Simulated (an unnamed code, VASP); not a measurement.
Mo in VASP and in the unnamed code

The input INCAR:

```
SYSTEM = Mo
  PREC = Accurate
  ENCUT = 520
  EDIFF = 1E-7
  ISMEAR = 0
  SIGMA = 0.15
  LREAL = .FALSE.
  LASPH = .TRUE.
  NELM = 60
  ALGO = Fast
  ISIF = 2
  LWAVE = .FALSE.
  LCHARG = .TRUE.
  GGA = PS
  LELF = .TRUE.
  LVHAR = .TRUE.
  NBANDS = 13
```

KPOINTS

```
regular mesh
0
G
  22 22 22
  0 0 0
```

POSCAR

```
Mo
1.0
   -1.6102750000      1.5710000000      1.5710000000
    1.6102750000     -1.5710000000      1.5710000000
    1.6102750000      1.5710000000     -1.5710000000
Mo
1
Direct
    0.0000000000      0.0000000000      0.0000000000
```

Input for the unnamed code:

```yaml
crystal:
  lattice:
    - [-1.610275, 1.571, 1.571]
    - [1.610275, -1.571, 1.571]
    - [1.610275, 1.571, -1.571]
  atoms:
    - { symbol: Mo, position: [0.0, 0.0, 0.0] }
basis:
  ecutwfc: 420
kpoints:
  mp_grid: { grid: [22, 22, 22] }
hamiltonian:
  xc: pbesol
scf:
  occupations: { method: gaussian, width: 0.15 }
output:
  forces: true
  stress: true
  eigenvalues: true
```

Change from the starting cell: strain +0.0250 x Voigt [1, 0, 0, 0, 0, 0], atoms carried along.

Alike in both runs: task single point; functional PBEsol; k mesh 22 × 22 × 22; occupations gaussian, width 0.15 eV; no spin polarisation.

```csv
,VASP,unnamed code
version,VASP 6.6.1,unnamed code
potentials or method,"VASP PAW PBE potentials, release 64 (Mo_sv)","scalar-relativistic, plane waves, PAW"
plane-wave cutoff (eV),520,420
valence electrons in the cell,14,14
```

|  | VASP | unnamed code | unnamed code less VASP |
| --- | --- | --- | --- |
| gap on the k mesh at the Fermi level (eV) | none | none | - |
| pressure (GPa) | -8.9 | -9.4 | -0.48 |
| traceless stress, the component that is largest in VASP (GPa) | -4.72 | -4.72 | 0.000 |

VASP's potentials were made for PBE, not for PBEsol. A gap of «none» marks a metal or a gap that the smearing closes. With one functional, cell and mesh, what is left measures potentials, basis and numerics.

How long it took:

- unnamed code: 6.4 s of wall time on 1 thread of an Intel Xeon at 2.7 GHz, started by `dft run input.yaml --threads 1 --pin off --max-ram 2560MiB --backend cpu --events-out ev --progress --plain --runs-dir out`.

Each time is that of a single run on a host shared with other jobs, which can slow it. A time includes anything else that the run computed. The unnamed code was a development build.
